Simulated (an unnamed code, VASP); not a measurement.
# As in VASP and in the unnamed code

```xyz
4
Lattice="1.8236 -5.5441 0.0000 1.8236 5.5441 0.0000 0.0000 0.0000 4.6250" Properties=species:S:1:pos:R:3 pbc="T T T"
As    1.8236    4.3524    0.3237
As    1.8236   -1.1917    1.9888
As    1.8236   -4.3524    4.3013
As    1.8236    1.1917    2.6363
```

Alike in both runs: functional r2SCAN; dispersion D3(BJ); k mesh 10 × 10 × 8; occupations gaussian, width 0.01 eV; no spin polarisation.

The unnamed code relaxed the structure, and its values are those at the end. VASP's run is a single point on that final structure, the one shown.

```csv
,VASP,unnamed code
version,VASP 6.6.1,unnamed code
potentials or method,"VASP PAW PBE potentials, release 64 (As)","scalar-relativistic, plane waves, PAW"
plane-wave cutoff (eV),520,500
valence electrons in the cell,20,60
```

```tsv
	VASP	unnamed code	unnamed code less VASP
gap on the k mesh at the Fermi level (eV)	0.04	0.04	+0.004
least direct gap on the mesh (eV)	0.04	0.04	+0.004
pressure (GPa)	0.1	0.0	-0.13
rms of the force components (eV/Å)	0.022	0.000	-0.0217
```

VASP's potentials were made for PBE, not for r2SCAN. VASP's potentials hold 20 valence electrons a cell and the unnamed code's 60, so a difference there can come from the potentials and not from the codes. The unnamed code's warnings: dispersion damping borrowed.

Run times:

- unnamed code: 73 s of wall time on 4 threads of an Intel Xeon Platinum 8488C (Sapphire Rapids), started by `dft run input.yaml --threads 4 --pin off --max-ram 10240MiB --backend cpu --events-out ev --progress --plain --runs-dir out`.

Each run was timed once on a host shared with other jobs, which can slow it. The unnamed code's time covers its whole relaxation, of 8 steps. The unnamed code was a development build. These times show the scale of the cost.
